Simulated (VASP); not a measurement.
A run of VASP 6.6.1 is set up as follows.

INCAR

```
SYSTEM = Na
  PREC = Accurate
  ENCUT = 500
  EDIFF = 1E-7
  ISMEAR = 1
  SIGMA = 0.15
  LREAL = .FALSE.
  LASPH = .TRUE.
  NELM = 120
  ALGO = Normal
  ISIF = 3
  LWAVE = .FALSE.
  LCHARG = .FALSE.
  GGA = B5
  ALDAX = 1.0
  AGGAX = 1.0
  AGGAC = 1.0
  ALDAC = 0.0
  IVDW = 12
  VDW_S6 = 1.0
  VDW_S8 = 2.6996
  VDW_A1 = 0.4298
  VDW_A2 = 4.2359
  IBRION = 2
  NSW = 80
  EDIFFG = -0.01
  GGA_COMPAT = .FALSE.
  NELMIN = 4
```

Contents of KPOINTS:

```
regular mesh
0
G
  9 9 5
  0 0 0
```

File POSCAR:

```
Na
1.0
    3.7670000000      0.0000000000      0.0000000000
   -1.8835000000      3.2623180000      0.0000000000
    0.0000000000      0.0000000000      6.1540000000
Na
2
Direct
    0.3333333333      0.6666666667      0.2500000000
    0.6666666667      0.3333333333      0.7500000000
```

Potentials or basis: VASP PAW PBE potentials, release 64 (Na_pv).

Run with:

```sh
$ cat potpaw_PBE.64/Na_pv/POTCAR > POTCAR
$ mpirun -np 1 vasp_std > vasp.out
```

Task: What does it give for the relaxed volume?

Result: 30.00 Å³/atom.

Task: What does it give for the relaxed cell?

Result: a = 3.440 Å, b = 3.440 Å, c = 5.854 Å, α = 90.00°, β = 90.00°, γ = 120.00°.

Task: Predict the band gap on the k mesh.

Result: Zero (bands 7 and 8 overlap by 4.35 eV).

The path:
```tsv
step	energy change (eV)	largest force (eV/Å)	pressure (GPa)	volume (Å³)
1	0.0000	0.0000	-1.57	75.63
2	-0.0373	0.0000	-1.36	71.63
3	-0.0946	0.0000	-0.08	60.48
4	-0.0948	0.0000	0.02	59.77
5	-0.0947	0.0000	0.09	59.48
6	-0.0949	0.0000	0.03	59.72
7	-0.0950	0.0000	0.02	59.82
8	-0.0950	0.0000	-0.02	60.01
```

Caveat: the volume moved by over 15 % at a fixed basis, so the end points are rough; the PAW data sets were made with another functional, which shifts forces and pressure a little.

The BLYP+D3(BJ) cell relaxation behind this (2 atoms in its input) took 2.4 min of wall time on one MPI rank of Intel Xeon 8481C. The host was shared with other jobs.
